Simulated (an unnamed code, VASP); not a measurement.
**ZnS: VASP beside the unnamed code**

INCAR

```
SYSTEM = ZnS
PREC = Accurate
ENCUT = 450
EDIFF = 1E-7
ISMEAR = 0
SIGMA = 0.02
LREAL = .False.
LASPH = .True.
NELM = 120
ALGO = Normal
ISIF = 2
LWAVE = .False.
LCHARG = .False.
GGA = PS
IBRION = 2
NSW = 60
EDIFFG = -0.002
GGA_COMPAT = .False.
NELMIN = 4
```

KPOINTS

```
regular mesh
0
Gamma
  9 9 9
  0 0 0
```

File POSCAR:

```
ZnS
1.0
    0.0442374855      2.7098553825      2.7098553825
    2.7098553825      0.0442374855      2.7098553825
    2.7098553825      2.7098553825      0.0442374855
Zn S
1 1
Direct
    0.0014396778      0.0014396778      0.0014396778
    0.2485603222      0.2485603222      0.2485603222
```

Input for the unnamed code:

```yaml
crystal:
  lattice:
    - [0.0442374855, 2.7098553825, 2.7098553825]
    - [2.7098553825, 0.0442374855, 2.7098553825]
    - [2.7098553825, 2.7098553825, 0.0442374855]
  atoms:
    - { symbol: Zn, position: [0.0014396778, 0.0014396778, 0.0014396778] }
    - { symbol: S, position: [0.2485603222, 0.2485603222, 0.2485603222] }
basis:
  ecutwfc: 420
kpoints:
  mp_grid: { grid: [9, 9, 9] }
hamiltonian:
  xc: pbesol
  pseudopotentials: { kind: paw, paw: { folder: soft_1 } }
scf:
  occupations: { method: gaussian, width: 0.02 }
output:
  forces: true
  stress: true
  eigenvalues: true
relax:
  adjacent_minimum: "off"
  f_tol: 0.002
  max_steps: 40
```

Change from the starting cell: strained cell.

Alike in both runs: task relaxation of the atoms; functional PBEsol; k mesh 9 × 9 × 9; occupations gaussian, width 0.02 eV; no spin polarisation.

|  | VASP | unnamed code |
| --- | --- | --- |
| version | VASP 6.6.1 | unnamed code |
| potentials or method | VASP PAW PBE potentials, release 64 (Zn, S) | scalar-relativistic, plane waves, PAW |
| plane-wave cutoff (eV) | 450 | 420 |
| valence electrons in the cell | 18 | 18 |

```tsv
	VASP	unnamed code	unnamed code less VASP
gap on the k mesh at the Fermi level, each at its own relaxed structure (eV)	1.99	1.98	-0.010
```

VASP's potentials were made for PBE, not for PBEsol, and the unnamed code warns of the same on its side. The unnamed code's warnings: stress scf threshold loose.

Noted on VASP's run: the relaxation stopped at its first step, so nothing moved.

Cost of the runs:

|  | VASP | unnamed code |
| --- | --- | --- |
| wall time | not given | 3.2 s |
| run on | 1 core | 4 threads |
| processor | virtual AMD Turin | Arm Neoverse V1 |
| launch command | `mpirun -np 1 vasp_std > vasp.out` | `dft run input.yaml --threads 4 --pin off --max-ram 10240MiB --backend cpu --events-out ev --progress --plain --runs-dir out` |

Each time is that of a single run on a host shared with other jobs, which can slow it. The unnamed code's time covers its whole relaxation, of 2 steps. The unnamed code was a development build. These times show the scale of the cost.
